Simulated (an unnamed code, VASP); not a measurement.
# NaAgPtC6N6 in VASP and in the unnamed code

```
Na Ag Pt C N
1.0
     0.00000    5.19950    5.19950
     5.19950    0.00000    5.19950
     5.19950    5.19950    0.00000
Na Ag Pt C N
1 1 1 6 6
Direct
  0.75000 0.75000 0.75000
  0.00000 0.00000 0.00000
  0.50000 0.50000 0.50000
  0.80556 0.19444 0.19444
  0.19444 0.19444 0.80556
  0.80556 0.19444 0.80556
  0.19444 0.80556 0.80556
  0.80556 0.80556 0.19444
  0.19444 0.80556 0.19444
  0.69305 0.30695 0.30695
  0.30695 0.30695 0.69305
  0.69305 0.30695 0.69305
  0.30695 0.69305 0.69305
  0.69305 0.69305 0.30695
  0.30695 0.69305 0.30695
```

Alike in both runs: task relaxation of cell and atoms; functional PBE; k mesh 4 × 4 × 4; occupations gaussian, width 0.1 eV; no spin polarisation.

```csv
,VASP,unnamed code
version,VASP 6.6.1,unnamed code
potentials or method,"VASP PAW PBE potentials, release 64 (Na_pv, Ag, Pt, C, N), cutoff 600 eV","scalar-relativistic, plane waves, PAW"
valence electrons in the cell,82,100
```

The unnamed code gave:

```
gap on the k mesh at the Fermi level, each at its own relaxed structure (eV) : 1.20
relaxed volume (Å³/atom)                                                     : 23.42
relaxed cell length with the largest relative difference (Å)                 : 7.920
```

Task: What did VASP give for the same quantities?

Result: gap on the k mesh at the Fermi level, each at its own relaxed structure (eV): 1.23; relaxed volume (Å³/atom): 23.60; relaxed cell length with the largest relative difference (Å): 7.940.

VASP's potentials hold 82 valence electrons a cell and the unnamed code's 100, so a difference there can come from the potentials and not from the codes.

Neither program's run includes spin-orbit coupling. Noted on VASP's run: the standard files for N, O and F lose accuracy on very short bonds; the volume moved by over 15 %.

Time and hardware:

- unnamed code: 134 s of wall time on 1 thread of an Arm Neoverse V2, started by `dft run input.yaml --threads 1 --pin off --max-ram 2560MiB --backend cpu --events-out ev --progress --plain --runs-dir out`.

Each time is that of a single run on a host shared with other jobs, which can slow it. The unnamed code's time covers its whole relaxation, of 8 steps. The unnamed code was a development build. These times show the scale of the cost.
